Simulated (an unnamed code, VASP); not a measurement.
# InGaAs2: VASP beside the unnamed code

```
In Ga As
1.0
     4.28289    0.00000    0.00000
     0.00000    4.28289    0.00000
     0.00000    0.00000    5.80208
In Ga As
1 1 2
Cartesian
  0.0000 0.0000 2.9010
  2.1414 2.1414 0.0000
  2.1414 0.0000 4.4588
  0.0000 2.1414 1.3433
```

Alike in both runs: task single point; functional r2SCAN; k mesh 10 × 10 × 6; occupations gaussian, width 0.03 eV; no spin polarisation.

|  | VASP | unnamed code |
| --- | --- | --- |
| version | VASP 6.6.1 | unnamed code |
| potentials or method | VASP PAW PBE potentials, release 64 (In_d, Ga_d, As) | scalar-relativistic, plane waves, PAW |
| plane-wave cutoff (eV) | 520 | 500 |
| valence electrons in the cell | 36 | 56 |

|  | VASP | unnamed code | unnamed code less VASP |
| --- | --- | --- | --- |
| gap on the k mesh at the Fermi level (eV) | 0.01 | 0.02 | +0.011 |
| least direct gap on the mesh (eV) | 0.01 | 0.02 | +0.011 |
| pressure (GPa) | -2.3 | -2.4 | -0.02 |
| traceless stress, the component that is largest in VASP (GPa) | 1.54 | 1.53 | -0.017 |
| rms of the force components (eV/Å) | 0.024 | 0.026 | +0.0015 |

VASP's potentials were made for PBE, not for r2SCAN. Atom by atom the forces differ by 0.001 eV/Å (rms over components). VASP's potentials hold 36 valence electrons a cell and the unnamed code's 56, so a difference there can come from the potentials and not from the codes.

Cost of the runs:

|  | VASP | unnamed code |
| --- | --- | --- |
| wall time | not given | 88 s |
| run on | 1 core | 1 thread |
| processor | Intel Xeon 8259CL | Arm Neoverse V1 |
| launch command | `mpirun -np 1 vasp_std > vasp.out` | `dft run input.yaml --threads 1 --pin off --max-ram 2560MiB --backend cpu --events-out ev --progress --plain --runs-dir out` |

Each run was timed once on a shared host, so it is rough. A time includes anything else that the run computed. The unnamed code was a development build. These times show the scale of the cost.
